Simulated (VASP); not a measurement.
# YTl4 (P6/mmm) in VASP: single point with PBE

Aim: the single point of YTl4 with PBE.

Everything below comes from runs of VASP 6.6.1. Logs are shortened: lines on timing, memory, paths and dates and some standing lists are left out, and cuts for length are marked.

## Step 1: The cell of the first run

Symmetry: P6/mmm, No. 191, hexagonal system. Conventional cell: a = 5.380 Å, b = 5.380 Å, c = 6.352 Å, α = 90.00°, β = 90.00°, γ = 120.00°. Within 4.6 Å of Y (site symmetry 6/mmm) lie 12 Tl at 3.50 Å. Tl (site symmetry 3m) has 5 Tl at 3.11 to 3.24 Å and 3 Y at 3.50 Å within 4.1 Å.

The cell was generated, and may not be a known phase.

## Step 2: Single point, PBE

Input file INCAR:

```
PREC = Accurate ; ENCUT = 500
EDIFF = 1E-6 ; ISMEAR = 0
SIGMA = 0.2 ; LREAL = F
LASPH = T ; NELM = 120
ALGO = Normal ; ISIF = 2
LWAVE = F ; LCHARG = F
GGA = PE ; NBANDS = 40
GGA_COMPAT = F
```

Input file KPOINTS:

```
regular mesh
0
Gamma
  4 4 2
```

Input file POSCAR:

```
YTl4
1.0
    5.3795882551     -0.0000000033      0.0000000000
   -2.6897941247      4.6588600925      0.0000000000
    0.0000000000      0.0000000000      6.3520696865
Y Tl
1 4
Direct
    0.0000000000      0.0000000000      0.0000000000
    0.3333333333      0.6666666667      0.2549259518
    0.3333333333      0.6666666667      0.7450740482
    0.6666666667      0.3333333333      0.7450740482
    0.6666666667      0.3333333333      0.2549259518
```

Potentials or basis: VASP PAW PBE potentials, release 64 (Y_sv, Tl_d).

Run with:

```
> cat potpaw_PBE.64/Y_sv/POTCAR potpaw_PBE.64/Tl_d/POTCAR > POTCAR
> mpirun -np 1 vasp_std > vasp.out
```

OUTCAR:

```text
PREC = Accurate
   ENCUT = 500
   EDIFF = 1E-6
   ISMEAR = 0
   LREAL = F
   LASPH = T
   NELM = 120
   ISIF = 2
   GGA = PE

 ion  position               nearest neighbor table
   1  0.000  0.000  0.000-   2 3.50   3 3.50   4 3.50   5 3.50   4 3.50   5 3.50   2 3.50   3 3.50
                             4 3.50   5 3.50   2 3.50   3 3.50
   2  0.333  0.667  0.255-   5 3.11   5 3.11   5 3.11   3 3.11   3 3.24   1 3.50   1 3.50   1 3.50

   3  0.333  0.667  0.745-   4 3.11   4 3.11   4 3.11   2 3.11   2 3.24   1 3.50   1 3.50   1 3.50

   4  0.667  0.333  0.745-   3 3.11   3 3.11   3 3.11   5 3.11   5 3.24   1 3.50   1 3.50   1 3.50

   5  0.667  0.333  0.255-   2 3.11   2 3.11   2 3.11   4 3.11   4 3.24   1 3.50   1 3.50   1 3.50

  LATTYP: Found a hexagonal cell.
 ALAT       =     5.3795882551
 C/A-ratio  =     1.1807724653

  Lattice vectors:

 A1 = (   5.3795882551,  -0.0000000033,   0.0000000000)
 A2 = (  -2.6897941247,   4.6588600925,   0.0000000000)
 A3 = (   0.0000000000,   0.0000000000,   6.3520696865)

Analysis of symmetry for initial positions (statically):
=====================================================================
 Subroutine PRICEL returns:
 Original cell was already a primitive cell.

 Routine SETGRP: Setting up the symmetry group for a
 hexagonal supercell.

 Subroutine GETGRP returns: Found 24 space group operations
 (whereof 24 operations were pure point group operations)
 out of a pool of 24 trial point group operations.

The static configuration has the point symmetry D_6h.

Analysis of symmetry for dynamics (positions and initial velocities):
=====================================================================
 Subroutine PRICEL returns:
 Original cell was already a primitive cell.

 Routine SETGRP: Setting up the symmetry group for a
 hexagonal supercell.

 Subroutine GETGRP returns: Found 24 space group operations
 (whereof 24 operations were pure point group operations)
 out of a pool of 24 trial point group operations.

The dynamic configuration has the point symmetry D_6h.

 Subroutine INISYM returns: Found 24 space group operations
 (whereof 24 operations are pure point group operations),
 and found     1 'primitive' translations

----------------------------------------------------------------------------------------

[... 80 lines left out ...]
   NELM   =    120;   NELMIN=  2; NELMDL= -5     # of ELM steps
   EDIFF  = 0.1E-05   stopping-criterion for ELM
   LREAL  =      F    real-space projection
   EDIFFG = 0.1E-04   stopping-criterion for IOM
   NSW    =      0    number of steps for IOM
   IBRION =     -1    ionic relax: 0-MD 1-quasi-New 2-CG
   NFREE  =      0    steps in history (QN), initial steepest desc. (CG)
   ISIF   =      2    stress and relaxation
   ISYM   =      2    0-nonsym 1-usesym 2-fastsym
   POTIM  = 0.5000    time-step for ionic-motion
   TEBEG  =    0.0;   TEEND  =   0.0 temperature during run
   PSTRESS=    0.0 pullay stress
   NELECT =      63.0000    total number of electrons
   NUPDOWN=      -1.0000    fix difference up-down
   EMIN   =  10.00;   EMAX   =-10.00  energy-range for DOS
   EFERMI =   0.00;   METHOD = LEGACY
   ISMEAR =     0;   SIGMA  =   0.20  broadening in eV -4-tet -1-fermi 0-gaus
   EFERMI_NEDOS =   21; number of points for ismear=-14 and -15
   IALGO  =     38    algorithm
   IMIX   =      4    mixing-type and parameters
     AMIX     =   0.40;   BMIX     =  1.00
     AMIX_MAG =   1.60;   BMIX_MAG =  1.00
  volume/ion in A,a.u.               =      31.84       214.87
  Fermi-wavevector in a.u.,A,eV,Ry     =   1.201915  2.271290 19.654966  1.444599
  Thomas-Fermi vector in A             =   2.337711
   LORBIT       =      0    0 simple, 1 ext, 2 COOP (PROOUT), +10 PAW based schemes
   GGA     = PE    functional components
   LHFCALC =     F    Hartree Fock is set to
   AEXX    =    0.0000 exact exchange contribution
   IVDW    =     0    specifies the selected vdW correction
   LEPSILON=     F    determine dielectric tensor
   LRPA    =     F    only Hartree local field effects (RPA)
 non-spin polarized calculation
 Gauss-broadening in eV      SIGMA  =   0.20
  energy-cutoff  :      500.00
  volume of cell :      159.20
 maximum number of plane-waves:      4067
 NGX is ok and might be reduce to    40

 number of electron      63.0000005 magnetization

 Free energy of the ion-electron system (eV)
  ---------------------------------------------------
  ext. energy  EPLUGINS =         0.00000000
  ---------------------------------------------------
  free energy    TOTEN  =       -15.34670653 eV

  energy without entropy =      -15.28427152  energy(sigma->0) =      -15.31548902

 E-fermi :   5.2373     XC(G=0):  -9.5033

 val. band max:        5.1743022550   @ k =   0.2500  -0.0000   0.0000
 cond. band min:       5.2826113744   @ k =   0.2500  -0.0000   0.5000
 fundamental gap:      0.1083091194
 Fermi energy:         5.2373079175

 k-point     1 :       0.0000    0.0000    0.0000
  band No.  band energies     occupation
      1     -38.7823      2.00000
      2     -18.7440      2.00000
      3     -18.7114      2.00000
      4     -18.7114      2.00000
      5      -6.9284      2.00000
      6      -6.6357      2.00000
[... 333 lines left out ...]
     39       8.8151      0.00000
     40       9.4367      0.00000

------------------------ aborting loop because EDIFF is reached ----------------------------------------

  FORCE on cell =-STRESS in cart. coord.  units (eV):
  Direction    XX          YY          ZZ          XY          YZ          ZX
  --------------------------------------------------------------------------------------
  -------------------------------------------------------------------------------------
  Total        0.2318503      0.2318503     -0.5864663     -0.0000000      0.0000000      0.0000000
  in kB        2.3333196      2.3333196     -5.9021420     -0.0000000      0.0000000      0.0000000
  external PRESSURE =      -0.4118343 kB  Pullay stress =       0.0000000 kB

 VOLUME and BASIS-vectors are now :
 -----------------------------------------------------------------------------
  energy-cutoff  :      500.00
  volume of cell :      159.20
      direct lattice vectors                 reciprocal lattice vectors
     5.379588255 -0.000000003  0.000000000     0.185887832  0.107322390  0.000000000
    -2.689794125  4.658860093  0.000000000     0.000000000  0.214644780  0.000000000
     0.000000000  0.000000000  6.352069687     0.000000000  0.000000000  0.157429003

 POSITION                                       TOTAL-FORCE (eV/Angst)
 -----------------------------------------------------------------------------------
      0.00000      0.00000      0.00000        -0.000000     -0.000000     -0.000000
      0.00000      3.10591      1.61931         0.000000      0.000000      0.018684
      0.00000      3.10591      4.73276        -0.000000      0.000000     -0.018684
      2.68979      1.55295      4.73276        -0.000000     -0.000000     -0.018684
      2.68979      1.55295      1.61931         0.000000     -0.000000      0.018684
 -----------------------------------------------------------------------------------
    total drift:                                0.000000     -0.000000     -0.000000

  FREE ENERGIE OF THE ION-ELECTRON SYSTEM (eV)
  ---------------------------------------------------
  free  energy   TOTEN  =       -15.3467065283 eV

  energy  without entropy=      -15.2842715204  energy(sigma->0) =      -15.31548902
```

OSZICAR:

```text
N       E                     dE             d eps       ncg     rms          rms(c)
DAV:   1     0.349232306174E+03    0.34923E+03   -0.32111E+04   640   0.143E+03
DAV:   2    -0.446579376012E+01   -0.35370E+03   -0.34484E+03   704   0.332E+02
DAV:   3    -0.158903522496E+02   -0.11425E+02   -0.11211E+02   920   0.467E+01
DAV:   4    -0.162386231351E+02   -0.34827E+00   -0.34709E+00   928   0.603E+00
DAV:   5    -0.162476704956E+02   -0.90474E-02   -0.90446E-02   800   0.704E-01    0.157E+01
DAV:   6    -0.154166023016E+02    0.83107E+00   -0.11769E+00   688   0.403E+00    0.117E+01
DAV:   7    -0.153774681074E+02    0.39134E-01   -0.98531E-01   880   0.387E+00    0.363E+00
DAV:   8    -0.153606658791E+02    0.16802E-01   -0.33061E-01   680   0.175E+00    0.555E-01
DAV:   9    -0.153480532684E+02    0.12613E-01   -0.72562E-02   704   0.758E-01    0.291E-01
DAV:  10    -0.153465258627E+02    0.15274E-02   -0.70646E-03   704   0.313E-01    0.206E-01
DAV:  11    -0.153466861652E+02   -0.16030E-03   -0.10328E-03   760   0.108E-01    0.996E-02
DAV:  12    -0.153466861624E+02    0.27949E-08   -0.44997E-05   736   0.281E-02    0.373E-02
DAV:  13    -0.153467059996E+02   -0.19837E-04   -0.37182E-05   616   0.192E-02    0.103E-02
DAV:  14    -0.153467065283E+02   -0.52875E-06   -0.29585E-06   584   0.589E-03
   1 F= -.15346707E+02 E0= -.15315489E+02  d E =-.624350E-01
```

stdout:

```text
POSCAR found type information on POSCAR Y Tl
 POSCAR found :  2 types and       5 ions
 scaLAPACK will be used
 LDA part: xc-table for (Slater+PW92), standard interpolation
 POSCAR, INCAR and KPOINTS ok, starting setup
 FFT: planning ... GRIDC
 FFT: planning ... GRID_SOFT
 FFT: planning ... GRID
 WAVECAR not read
 entering main loop
```

Wall time 99 s (1 thread of Intel Xeon 8481C, shared host); peak memory 0.27 GiB.

What came out:

- Free energy: -15.3467 eV
- Pressure: 0.0 GPa
- Largest force: 0.019 eV/Å
- Band gap on the k mesh: zero (an odd number of electrons rules out a gap without spin polarisation)

Forces on the atoms (eV/Å):
```
Y    0.000  0.000  0.000
Tl   0.000  0.000  0.019
Tl   0.000  0.000 -0.019
Tl   0.000  0.000 -0.019
Tl   0.000  0.000  0.019
```

Caveat: the k points lie up to 0.49 Å⁻¹ apart, too coarse for converged energies and pressures of a metal; spin-orbit coupling is left out, which moves the levels of the heavy elements.

The gap in the log of VASP goes by the Fermi energy; the results here count the filled bands.